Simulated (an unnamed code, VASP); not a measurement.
**ZrS: VASP beside the unnamed code**

```
Zr S
1.0
     0.00000    2.50348    2.50348
     2.50348    0.00000    2.50348
     2.50348    2.50348    0.00000
Zr S
1 1
Direct
  0.00000 0.00000 0.00000
  0.50000 0.50000 0.50000
```

Alike in both runs: task single point; functional r2SCAN; k mesh 14 × 14 × 14; occupations gaussian, width 0.1 eV; no spin polarisation.

```csv
,VASP,unnamed code
version,VASP 6.6.1,unnamed code
potentials or method,"VASP PAW PBE potentials, release 64 (Zr_sv, S), cutoff 520 eV","scalar-relativistic, plane waves, PAW"
valence electrons in the cell,18,18
```

|  | VASP | unnamed code | unnamed code less VASP |
| --- | --- | --- | --- |
| gap on the k mesh at the Fermi level (eV) | none | none | - |
| pressure (GPa) | 23.6 | 23.7 | +0.01 |

VASP's potentials were made for PBE, not for r2SCAN. A gap of «none» marks a metal or a gap that the smearing closes. With one functional, cell and mesh, what is left measures potentials, basis and numerics.

Time and hardware:

|  | VASP | unnamed code |
| --- | --- | --- |
| wall time | not given | 4.7 s |
| run on | 1 core | 1 thread |
| processor | AMD EPYC 9R45 (Zen 5) | Intel Xeon Platinum 8559C (Emerald Rapids) |
| launch command | `mpirun -np 1 vasp_std > vasp.out` | `dft run input.yaml --threads 1 --pin off --max-ram 2560MiB --backend cpu --events-out ev --progress --plain --runs-dir out` |

Each time is that of a single run on a host shared with other jobs, which can slow it. A run may also have computed things that aren't shown. The unnamed code was a development build. These times show the scale of the cost.
